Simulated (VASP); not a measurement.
A run of VASP 6.6.1 is set up as follows.

The input INCAR:

```
SYSTEM = GaSb
ALGO = Normal ; DIPOL = 0.5 0.5 0.351
EDIFF = 1E-6 ; ENCUT = 400
GGA = PE ; GGA_COMPAT = .False.
IDIPOL = 3 ; ISIF = 2
ISMEAR = 0 ; IVDW = 12
LASPH = .True. ; LCHARG = .True.
LDIPOL = .True. ; LELF = .True.
LREAL = .False. ; LVACPOTAV = .True.
LVHAR = .True. ; LWAVE = .False.
NBANDS = 26 ; NELM = 120
NELMDL = -8 ; PREC = Accurate
SIGMA = 0.05
```

KPOINTS

```
k-points
0
Gamma
  6 6 1
  0 0 0
```

POSCAR

```
GaSb
1.0
    4.3491655058      0.0000000000      0.0000000000
   -2.1745827529      3.7664878133      0.0000000000
    0.0000000000      0.0000000000     18.9102907523
Ga Sb
2 2
Direct
    0.3333333333      0.6666666667      0.2848659578
    1.0000000000      0.5000000000      0.4619986330
    0.6666666667      0.3333333334      0.2379656695
    0.6666666667      0.8333333334      0.4179990085
```

Potentials or basis: VASP PAW PBE potentials, release 64 (Ga_d, Sb).

Launch:

```sh
$ cat potpaw_PBE.64/Ga_d/POTCAR potpaw_PBE.64/Sb/POTCAR > POTCAR
$ mpirun -np 1 vasp_std > vasp.out
```

**Question.** What does it give for the band gap on the k mesh?

**Answer.** 0.03 eV (least direct gap 0.28 eV).

**Question.** Estimate the largest force.

**Answer.** 0.079 eV/Å.

Forces in eV/Å, atoms in the order of the input:
```
Ga  -0.017 -0.010  0.008
Ga   0.067  0.039  0.015
Sb   0.004  0.002 -0.011
Sb  -0.055 -0.032 -0.012
```

Caveat: the cell differs from its parent crystal (layers slid over each other, then relaxed in part); semilocal functionals underestimate gaps, and a narrow one can read as zero; spin-orbit coupling is left out, which moves the levels of the heavy elements.

The PBE+D3(BJ) single point behind this (4 atoms in its input) took 2 min of wall time on one MPI rank of Intel Xeon (Emerald Rapids). The host was shared with other jobs, which can slow a run.
